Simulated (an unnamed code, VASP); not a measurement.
**Ge in VASP and in the unnamed code**

POSCAR

```
Ge
1.0
    1.3050014170     -2.4001017635      0.0000000000
    1.3050014170      2.4001017635      0.0000000000
    0.0000000000      0.0000000000      2.9882221111
Ge
1
Direct
    0.5000000000      0.5000000000      0.0000000000
```

The input INCAR.step1:

```
SYSTEM = Ge
  PREC = Accurate
  ENCUT = 520
  ISMEAR = 0
  SIGMA = 0.15
  LREAL = .FALSE.
  LASPH = .TRUE.
  NELM = 100
  NBANDS = 13
  GGA = PE
  ALGO = Normal
  EDIFF = 1E-4
  LWAVE = .TRUE.
  LCHARG = .FALSE.
```

The input INCAR.step2:

```
SYSTEM = Ge
  PREC = Accurate
  ENCUT = 520
  EDIFF = 1E-7
  ISMEAR = 0
  SIGMA = 0.15
  LREAL = .FALSE.
  LASPH = .TRUE.
  NELM = 100
  ALGO = Normal
  ISIF = 2
  LWAVE = .FALSE.
  LCHARG = .FALSE.
  METAGGA = R2SCAN
  LMIXTAU = .TRUE.
  NBANDS = 13
  ISTART = 1
```

File KPOINTS:

```
Automatic mesh
0
G
  28 28 24
  0 0 0
```

Input for the unnamed code:

```yaml
crystal:
  lattice:
    - [1.305001417, -2.4001017635, 0.0]
    - [1.305001417, 2.4001017635, 0.0]
    - [0.0, 0.0, 2.9882221111]
  atoms:
    - { symbol: Ge, position: [0.5, 0.5, 0.0] }
basis:
  ecutwfc: 500
kpoints:
  mp_grid: { grid: [28, 28, 24] }
hamiltonian:
  xc: r2scan
scf:
  occupations: { method: gaussian, width: 0.15 }
output:
  forces: true
  stress: true
  eigenvalues: true
```

Alike in both runs: task single point; functional r2SCAN; k mesh 28 × 28 × 24; occupations gaussian, width 0.15 eV; no spin polarisation.

```csv
,VASP,unnamed code
version,VASP 6.6.1,unnamed code
potentials or method,"VASP PAW PBE potentials, release 64 (Ge_d)","scalar-relativistic, plane waves, PAW"
plane-wave cutoff (eV),520,500
valence electrons in the cell,14,14
```

VASP gave:

```
gap on the k mesh at the Fermi level (eV)                     : none
pressure (GPa)                                                : 4.5
traceless stress, the component that is largest in VASP (GPa) : -17.08
```

Which values does the unnamed code return?

gap on the k mesh at the Fermi level (eV): none; pressure (GPa): 4.7; traceless stress, the component that is largest in VASP (GPa): -17.14.

VASP's potentials were made for PBE, not for r2SCAN. A gap of «none» marks a metal or a gap that the smearing closes.

Cost of the runs:

- unnamed code: 52 s of wall time on 1 thread of an Intel Xeon at 2.7 GHz, started by `dft run input.yaml --threads 1 --pin off --max-ram 2560MiB --backend cpu --events-out ev --progress --plain --runs-dir out`.

Each time is that of a single run on a shared host, so it is rough. A run may also have computed things that aren't shown. The unnamed code was a development build.
